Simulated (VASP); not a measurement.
# Zr in VASP: single point with PBEsol+D3(BJ)

Aim: the single point of Zr with PBEsol+D3(BJ).

All numbers are computed with VASP 6.6.1; they aren't measurements. Logs are shortened: lines on timing, memory, paths and dates and some standing lists are left out, and cuts for length are marked.

**1. The cell of the first run**

The cell holds a slab with vacuum, 4 atoms: a = 3.176 Å, b = 3.176 Å, c = 27.645 Å, α = 90.00°, β = 90.00°, γ = 120.00°.

**2. Single point, PBEsol+D3(BJ)**

Input file INCAR:

```
SYSTEM = Zr
PREC = Accurate ; ENCUT = 400
EDIFF = 1E-6 ; ISMEAR = 1
SIGMA = 0.1 ; LREAL = .FALSE.
LASPH = .TRUE. ; NELM = 120
ALGO = Normal ; ISIF = 2
LWAVE = .FALSE. ; LCHARG = .FALSE.
LDIPOL = .TRUE. ; IDIPOL = 3
DIPOL = 0.5 0.5 0.387 ; GGA = PS
IVDW = 12 ; NBANDS = 32
GGA_COMPAT = .FALSE. ; NELMDL = -8
```

Input file KPOINTS:

```
regular mesh
0
G
  18 18 1
  0 0 0
```

Input file POSCAR:

```
Zr
1.0
    3.1756135791      0.0000000000      0.0000000000
   -1.5878067895      2.7501620321      0.0000000000
    0.0000000000      0.0000000000     27.6447234330
Zr
4
Direct
    0.6666666667      0.3333333333      0.2532128787
    0.3333333333      0.6666666667      0.3399100066
    0.6666666667      0.3333333333      0.4330061088
    0.3333333333      0.6666666667      0.5231982779
```

Potentials or basis: VASP PAW PBE potentials, release 64 (Zr_sv).

Launch:

```console
> cat potpaw_PBE.64/Zr_sv/POTCAR > POTCAR
> mpirun -np 1 vasp_std > vasp.out
```

OUTCAR:

```text
SYSTEM = Zr
   PREC = Accurate
   ENCUT = 400
   EDIFF = 1E-6
   ISMEAR = 1
   LREAL = .FALSE.
   LASPH = .TRUE.
   NELM = 120
   ISIF = 2
   GGA = PS
   IVDW = 12
   NELMDL = -8
 IVDW          = 12

 ion  position               nearest neighbor table
   1  0.667  0.333  0.253-   2 3.02   2 3.02   2 3.02
   2  0.333  0.667  0.340-   1 3.02   1 3.02   1 3.02   3 3.16   3 3.16   3 3.16
   3  0.667  0.333  0.433-   4 3.09   4 3.09   4 3.09   2 3.16   2 3.16   2 3.16
   4  0.333  0.667  0.523-   3 3.09   3 3.09   3 3.09

  LATTYP: Found a hexagonal cell.
 ALAT       =     3.1756135791
 C/A-ratio  =     8.7053171755

  Lattice vectors:

 A1 = (   3.1756135791,   0.0000000000,   0.0000000000)
 A2 = (  -1.5878067895,   2.7501620321,   0.0000000000)
 A3 = (   0.0000000000,   0.0000000000,  27.6447234330)

Analysis of symmetry for initial positions (statically):
=====================================================================
 Subroutine PRICEL returns:
 Original cell was already a primitive cell.

 Routine SETGRP: Setting up the symmetry group for a
 hexagonal supercell.

 Subroutine GETGRP returns: Found  6 space group operations
 (whereof  6 operations were pure point group operations)
 out of a pool of 24 trial point group operations.

The static configuration has the point symmetry C_3v.

Analysis of symmetry for dynamics (positions and initial velocities):
=====================================================================
 Subroutine PRICEL returns:
 Original cell was already a primitive cell.

 Routine SETGRP: Setting up the symmetry group for a
 hexagonal supercell.

 Subroutine GETGRP returns: Found  6 space group operations
 (whereof  6 operations were pure point group operations)
 out of a pool of 24 trial point group operations.

The dynamic configuration has the point symmetry C_3v.

 Subroutine INISYM returns: Found  6 space group operations
 (whereof  6 operations are pure point group operations),
 and found     1 'primitive' translations

----------------------------------------------------------------------------------------

                                     Primitive cell

  volume of cell :     241.4339

  direct lattice vectors                    reciprocal lattice vectors
     3.175613579  0.000000000  0.000000000     0.314899775  0.181807470  0.000000000
    -1.587806790  2.750162032  0.000000000     0.000000000  0.363614939  0.000000000
     0.000000000  0.000000000 27.644723433     0.000000000  0.000000000  0.036173268
[... 96 lines left out ...]
   POTIM  = 0.5000    time-step for ionic-motion
   TEBEG  =    0.0;   TEEND  =   0.0 temperature during run
   PSTRESS=    0.0 pullay stress
   NELECT =      48.0000    total number of electrons
   NUPDOWN=      -1.0000    fix difference up-down
   EMIN   =  10.00;   EMAX   =-10.00  energy-range for DOS
   EFERMI =   0.00;   METHOD = LEGACY
   ISMEAR =     1;   SIGMA  =   0.10  broadening in eV -4-tet -1-fermi 0-gaus
   EFERMI_NEDOS =   21; number of points for ismear=-14 and -15
   IALGO  =     38    algorithm
   IMIX   =      4    mixing-type and parameters
     AMIX     =   0.40;   BMIX     =  1.00
     AMIX_MAG =   1.60;   BMIX_MAG =  1.00
  volume/ion in A,a.u.               =      60.36       407.32
  Fermi-wavevector in a.u.,A,eV,Ry     =   0.955482  1.805599 12.421383  0.912946
  Thomas-Fermi vector in A             =   2.084324
   LORBIT       =      0    0 simple, 1 ext, 2 COOP (PROOUT), +10 PAW based schemes
   GGA     = PS    functional components
   LHFCALC =     F    Hartree Fock is set to
   AEXX    =    0.0000 exact exchange contribution
   IVDW    =    12    specifies the selected vdW correction
   LEPSILON=     F    determine dielectric tensor
   LRPA    =     F    only Hartree local field effects (RPA)
 non-spin polarized calculation
 Methfessel and Paxton  Order N= 1 SIGMA  =   0.10
  energy-cutoff  :      400.00
  volume of cell :      241.43
 maximum number of plane-waves:      4418
 NGX is ok and might be reduce to    24

 dipolmoment           0.000000      0.000000     -0.000497 electrons x Angstroem

 number of electron      48.0000000 magnetization

 dipolmoment           0.000000      0.000000      0.001793 electrons x Angstroem

 Free energy of the ion-electron system (eV)
  ---------------------------------------------------
  ext. energy  EPLUGINS =         0.00000000
  ---------------------------------------------------
  free energy    TOTEN  =       -34.35322645 eV

  energy without entropy =      -34.35348419  energy(sigma->0) =      -34.35331237

 E-fermi :   0.8264     XC(G=0):  -4.9418

 val. band max:        0.8135482752   @ k =   0.0556   0.0556   0.0000
 cond. band min:       0.8296292217   @ k =   0.1111   0.1111   0.0000
 fundamental gap:      0.0160809465
 Fermi energy:         0.8263757762

 k-point     1 :       0.0000    0.0000    0.0000
  band No.  band energies     occupation
      1     -48.0022      2.00000
      2     -47.9551      2.00000
      3     -47.6102      2.00000
      4     -47.5092      2.00000
      5     -26.4173      2.00000
      6     -26.2849      2.00000
[... 829 lines left out ...]
     31       3.7042      0.00000
     32       4.2663      0.00000

 [... further k-points ...]

------------------------ aborting loop because EDIFF is reached ----------------------------------------

 vacuum level on the upper side and lower side of the slab       (xc-potential included)        -0.167        -0.208

 Edisp (eV)   -1.72660

 E8    (eV) :    -1.2967

  FORCE on cell =-STRESS in cart. coord.  units (eV):
  Direction    XX          YY          ZZ          XY          YZ          ZX
  --------------------------------------------------------------------------------------
  -------------------------------------------------------------------------------------
  Total      -2.79355    -2.79355    -1.14056    -0.00000     0.00000    -0.00000
  in kB     -18.53827   -18.53827    -7.56884    -0.00000     0.00000    -0.00000
  external pressure =      -14.88 kB  Pullay stress =        0.00 kB

 VOLUME and BASIS-vectors are now :
 -----------------------------------------------------------------------------
  energy-cutoff  :      400.00
  volume of cell :      241.43
      direct lattice vectors                 reciprocal lattice vectors
     3.175613579  0.000000000  0.000000000     0.314899775  0.181807470  0.000000000
    -1.587806790  2.750162032  0.000000000     0.000000000  0.363614939  0.000000000
     0.000000000  0.000000000 27.644723433     0.000000000  0.000000000  0.036173268

 POSITION                                       TOTAL-FORCE (eV/Angst)
 -----------------------------------------------------------------------------------
      1.58781      0.91672      7.00000        -0.000000      0.000000      0.017835
     -0.00000      1.83344      9.39672        -0.000000      0.000000     -0.072014
      1.58781      0.91672     11.97033         0.000000     -0.000000      0.480052
     -0.00000      1.83344     14.46367         0.000000      0.000000     -0.425874
 -----------------------------------------------------------------------------------
    total drift:                               -0.000000     -0.000000     -0.000053

  FREE ENERGIE OF THE ION-ELECTRON SYSTEM (eV)
  ---------------------------------------------------
  free  energy   TOTEN  =       -36.0798291734 eV

  energy  without entropy=      -36.0800869181  energy(sigma->0) =      -36.07991509

 vacuum level on the upper side and lower side of the slab         4.966         4.929
```

OSZICAR:

```text
N       E                     dE             d eps       ncg     rms          rms(c)
DAV:   1     0.361025400608E+03    0.36103E+03   -0.23199E+04  3168   0.109E+03
DAV:   2     0.158469448582E+01   -0.35944E+03   -0.34679E+03  2896   0.346E+02
DAV:   3    -0.346399126253E+02   -0.36225E+02   -0.35375E+02  4048   0.652E+01
[... 25 lines left out ...]
DAV:  29    -0.343532138012E+02   -0.15808E-04   -0.45094E-06  2248   0.108E-02    0.215E-03
DAV:  30    -0.343532217558E+02   -0.79547E-05   -0.10067E-06  2152   0.423E-03    0.996E-04
DAV:  31    -0.343532245023E+02   -0.27465E-05   -0.29223E-07  1992   0.204E-03    0.587E-04
DAV:  32    -0.343532258933E+02   -0.13910E-05   -0.13643E-07  1888   0.129E-03    0.453E-04
DAV:  33    -0.343532264502E+02   -0.55686E-06   -0.61618E-08  1712   0.994E-04
   1 F= -.36079829E+02 E0= -.36079915E+02  d E =0.257745E-03
```

stdout:

```text
POSCAR found type information on POSCAR Zr
 POSCAR found :  1 types and       4 ions
 scaLAPACK will be used
 -----------------------------------------------------------------------------
|                                                                             |
|                                                                             |
|     You enforced a specific xc type in the INCAR file but a different       |
|     I HOPE YOU KNOW WHAT YOU ARE DOING!                                     |
|                                                                             |
 -----------------------------------------------------------------------------

 LDA part: xc-table for (Slater+PW92), standard interpolation
 POSCAR, INCAR and KPOINTS ok, starting setup
 FFT: planning ... GRIDC
 FFT: planning ... GRID_SOFT
 FFT: planning ... GRID
 WAVECAR not read
 entering main loop
```

Wall time 7.5 min (1 thread of Intel Xeon (Emerald Rapids), shared host); peak memory 0.39 GiB.

What came out:

```yaml
Free_energy: -36.0798 eV
Largest_force: 0.480 eV/Å
Band_gap_on_the_k_mesh: zero (bands 24 and 25 overlap by 1.26 eV)
Dispersion_energy_per_atom: -0.432 eV
```

Forces on the atoms (eV/Å):
```
Zr   0.000  0.000  0.018
Zr   0.000  0.000 -0.072
Zr   0.000  0.000  0.480
Zr   0.000  0.000 -0.426
```

Caveat: the PAW data sets were made with another functional, which shifts forces and pressure a little.
